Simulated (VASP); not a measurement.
TaSe4: single point with PBE

TaSe4:

```xyz
5
Lattice="-3.5105 3.5105 3.5105 3.5105 -3.5105 3.5105 3.5105 3.5105 -3.5105" Properties=species:S:1:pos:R:3 pbc="T T T"
Ta    0.0000    0.0000    0.0000
Se    2.6199    2.6199   -2.6199
Se   -2.6199    2.6199    2.6199
Se    2.6199   -2.6199    2.6199
Se    0.8906    0.8906    0.8906
```

The cell was generated, and may not be a known phase.

```
Program             : VASP 6.6.1
Task                : single point
Functional          : PBE
Potentials or basis : VASP PAW PBE potentials, release 64 (Ta_pv, Se)
Cutoff              : 500 eV
k mesh              : 4 × 4 × 4
Occupations         : gaussian, width 0.1 eV
Spin                : collinear spin
Starting moments    : [1.0, 0.0, 0.0, 0.0, 0.0] μB
```

- Pressure: 149.1 GPa
- Largest force: 79.133 eV/Å
- Net moment: 2.57 μB per cell
- Site moments: Ta +0.33; Se +0.38 μB
- Valence electrons inside the program's atomic spheres: Ta 14.71; Se 4.76

Forces on the atoms (eV/Å):
```
Ta    0.000   0.000   0.000
Se  -45.687 -45.687  45.687
Se   45.687 -45.687 -45.687
Se  -45.687  45.687 -45.687
Se   45.687  45.687  45.687
```

Levels at points of the mesh, in eV from the Fermi level:
Spin up:
| k point | band 15 | band 16 | band 17 | band 18 | band 19 | band 20 | band 21 | band 22 | band 23 | band 24 |
| --- | --- | --- | --- | --- | --- | --- | --- | --- | --- | --- |
| (0.00, 0.00, 0.00) | -0.98 | -0.98 | -0.74 | -0.74 | -0.74 | 4.20 | 4.20 | 4.41 | 5.88 | 5.88 |
| (0.50, 0.00, 0.00) | -0.76 | -0.56 | -0.47 | -0.41 | 0.03 | 3.09 | 3.72 | 4.49 | 5.38 | 5.76 |
| (0.50, 0.50, 0.50) | -0.27 | -0.27 | -0.02 | -0.02 | -0.02 | 1.92 | 1.92 | 5.35 | 5.35 | 5.35 |
Spin down:
| k point | band 13 | band 14 | band 15 | band 16 | band 17 | band 18 | band 19 | band 20 |
| --- | --- | --- | --- | --- | --- | --- | --- | --- |
| (0.00, 0.00, 0.00) | -1.20 | -0.45 | -0.45 | -0.45 | -0.30 | -0.30 | -0.30 | 4.57 |
| (0.50, 0.00, 0.00) | -1.09 | -0.51 | -0.24 | -0.01 | 0.05 | 0.07 | 0.52 | 3.42 |
| (0.50, 0.50, 0.50) | -1.05 | 0.29 | 0.29 | 0.29 | 0.46 | 0.46 | 0.46 | 2.22 |

It used 160 s of CPU time on 1 thread of Intel Xeon 8481C, on a shared host.

Caveat: atoms lie so close that the PAW spheres overlap strongly, which falsifies energies and pressures; the cell stands under pressure; spin-orbit coupling is left out, which moves the levels of the heavy elements; forces of over 1 eV/Å act on the atoms, so gaps and moduli don't describe the material at rest.
